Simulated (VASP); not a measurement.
Wanted: the native input for a VASP 6.6.1 run.

| Item | Value |
| --- | --- |
| Task | single point |
| Functional | PBE |
| Potentials or basis | VASP PAW PBE potentials, release 64 (Mg, Cd, S) |
| Cutoff | 520 eV |
| k mesh | 6 × 6 × 8 |
| Occupations | gaussian, width 0.1 eV |
| Spin | no spin polarisation |
| Dipole correction | no |
| Further INCAR settings | ALGO = Normal; EDIFF = 1e-06; NBANDS = 24 |

The structure of Mg3CdS2 lies in POSCAR:

```
Mg3CdS2
1.0
    6.6355258572      0.0000000000      0.0000000000
   -3.3177629286      5.7465339598      0.0000000000
    0.0000000000      0.0000000000      3.4973741092
Mg Cd S
3 1 2
Direct
    0.0000000000      0.5000000000      0.5000000000
    0.5000000000      0.5000000000      0.5000000000
    0.5000000000      0.0000000000      0.5000000000
    0.0000000000      0.0000000000      0.0000000000
    0.6666666667      0.3333333333      0.0000000000
    0.3333333333      0.6666666667      0.0000000000
```

The cell was generated, and may not be a known phase.

These files were run (other wordings do the same):

INCAR

```
SYSTEM = Mg3CdS2
PREC = Accurate
ENCUT = 520
EDIFF = 1E-6
ISMEAR = 0
SIGMA = 0.1
LREAL = .FALSE.
LASPH = .TRUE.
NELM = 80
ALGO = Normal
ISIF = 2
LWAVE = .FALSE.
LCHARG = .TRUE.
GGA = PE
LELF = .TRUE.
LVHAR = .TRUE.
NBANDS = 24
```

KPOINTS

```
Automatic mesh
0
G
  6 6 8
  0 0 0
```

Potentials or basis: VASP PAW PBE potentials, release 64 (Mg, Cd, S).

Command:

```sh
$ cat potpaw_PBE.64/Mg/POTCAR potpaw_PBE.64/Cd/POTCAR potpaw_PBE.64/S/POTCAR > POTCAR
$ mpirun -np 1 vasp_std > vasp.out
```

Results of the run:

- Pressure: -0.1 GPa
- Band gap on the k mesh: zero (bands 15 and 16 overlap by 1.27 eV)

Run time: 81 s on 1 thread of Intel(R) Xeon(R) Platinum 8488C (Sapphire Rapids) (shared host), peak memory 0.33 GiB.
